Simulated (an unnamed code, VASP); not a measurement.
**One calculation of InAs, two programs**

File POSCAR:

```
InAs
1.0
    0.0000000000      2.8773040000      2.8773040000
    2.8773040000      0.0000000000      2.8773040000
    2.8773040000      2.8773040000      0.0000000000
In As
1 1
Direct
    0.5000000000      0.5000000000      0.5000000000
    0.0000000000      0.0000000000      0.0000000000
```

File INCAR.step1:

```
SYSTEM = InAs
PREC = Accurate
ENCUT = 600
EDIFF = 1E-5
ISMEAR = -1
SIGMA = 0.05
LREAL = .False.
LASPH = .True.
NELM = 100
ALGO = Normal
LWAVE = .True.
LCHARG = .False.
GGA = PE
NBANDS = 16
```

File INCAR.step2:

```
SYSTEM = InAs
PREC = Accurate
ENCUT = 600
EDIFF = 1E-6
ISMEAR = -1
SIGMA = 0.05
LREAL = .False.
LASPH = .True.
NELM = 100
ALGO = Normal
ISIF = 3
LWAVE = .False.
LCHARG = .False.
GGA = PE
LHFCALC = .True.
HFSCREEN = 0.2079
PRECFOCK = Normal
IBRION = 2
NSW = 60
EDIFFG = -0.01
ISTART = 1
```

Contents of KPOINTS:

```
Automatic mesh
0
Gamma
  4 4 4
  0 0 0
```

input

```
crystal:
  lattice:
    - [0.0, 2.877304, 2.877304]
    - [2.877304, 0.0, 2.877304]
    - [2.877304, 2.877304, 0.0]
  atoms:
    - { symbol: In, position: [0.5, 0.5, 0.5] }
    - { symbol: As, position: [0.0, 0.0, 0.0] }
hamiltonian:
  xc: hse06
  pseudopotentials: { kind: paw }
kpoints:
  mp_grid: { grid: [4, 4, 4] }
scf:
  occupations: { method: fermi_dirac, width: 0.05 }
output:
  forces: true
  stress: true
  eigenvalues: true
  write_density: true
  write_potential: true
  elf: true
  volumetric_format: npy
relax:
  f_tol: 0.01
  max_steps: 40
  cell: { stress_tol: 0.05 }
```

Alike in both runs: task relaxation of cell and atoms; functional HSE06; k mesh 4 × 4 × 4; occupations fermi-dirac, width 0.05 eV; no spin polarisation.

```csv
,VASP,unnamed code
version,VASP 6.6.1,unnamed code
potentials or method,"VASP PAW PBE potentials, release 64 (In_d, As)",unnamed-code PAW
plane-wave cutoff (eV),600,420
valence electrons in the cell,18,28
```

The unnamed code gave:

* gap on the k mesh at the Fermi level, each at its own relaxed structure (eV): none
* relaxed volume (Å³/atom): 23.11
* relaxed length of the cell vector where the two differ most in proportion (Å): 4.028

Q: Estimate VASP's values.

A: gap on the k mesh at the Fermi level, each at its own relaxed structure (eV): none; relaxed volume (Å³/atom): 23.08; relaxed length of the cell vector where the two differ most in proportion (Å): 4.027.

A gap of «none» marks a metal or a gap that the smearing closes. VASP's potentials hold 18 valence electrons a cell and the unnamed code's 28, so a difference there can come from the potentials and not from the codes.

The k mesh is coarse, so the values compare programs but aren't converged. Noted on the unnamed code's run: the plane-wave basis is chosen anew once the cell has moved, so the energies of steps on either side of that aren't comparable.

Cost of the runs:

|  | VASP | unnamed code |
| --- | --- | --- |
| wall time | not given | 90 s |
| run on | 1 core | 2 threads |
| processor | Intel Xeon Platinum 8259CL (Skylake/Cascade Lake) | AMD EPYC 7R13 (Zen 3) |
| GPUs | none | 1 NVIDIA H100 GPU |
| launch command | `mpirun -np 1 vasp_std > vasp.out` | not recorded |

Each run was timed once on a host shared with other jobs, which can slow it. The unnamed code's time covers its whole relaxation, of 6 steps. The unnamed code was a development build.
